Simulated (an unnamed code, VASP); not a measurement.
PbS in VASP and in the unnamed code

```xyz
2
Lattice="0.0000 2.9706 2.9706 2.9706 0.0000 2.9706 2.9706 2.9706 0.0000" Properties=species:S:1:pos:R:3 pbc="T T T"
Pb    0.0000    0.0000    0.0000
S     2.9706    2.9706    2.9706
```

Alike in both runs: task single point; functional PBE-based global hybrid with a share of 0.4 of exact exchange; k mesh 4 × 4 × 4; no spin polarisation.

```csv
,VASP,unnamed code
version,VASP 6.6.1,unnamed code
potentials or method,"VASP PAW PBE potentials, release 64 (Pb_d, S)",plane waves
plane-wave cutoff (eV),520,420
occupations,"gaussian, width 0.01 eV",fixed
valence electrons in the cell,20,20
```

|  | VASP | unnamed code | unnamed code less VASP |
| --- | --- | --- | --- |
| gap on the k mesh at the Fermi level (eV) | 2.21 | 2.11 | -0.097 |
| pressure (GPa) | 0.0 | 0.4 | +0.37 |

VASP's potentials were made for PBE, not for PBE-based global hybrid. The unnamed code's warnings: stress exchange threshold loose, stress scf threshold loose.

The k mesh is coarse, so the values compare programs but aren't converged. Neither program's run includes spin-orbit coupling.

Time and hardware:

|  | VASP | unnamed code |
| --- | --- | --- |
| wall time | not given | 5.8 s |
| run on | 1 core | 4 threads |
| processor | Intel Xeon Platinum 8259CL (Skylake/Cascade Lake) | Arm Neoverse V2 |
| launch command | `mpirun -np 1 vasp_std > vasp.out` | `dft run input.yaml --threads 4 --pin off --max-ram 3686MiB --backend cpu --events-out ev --progress --plain --runs-dir out` |

Each run was timed once on a shared host, so it is rough. A run may also have computed things that aren't shown. The unnamed code was a development build.
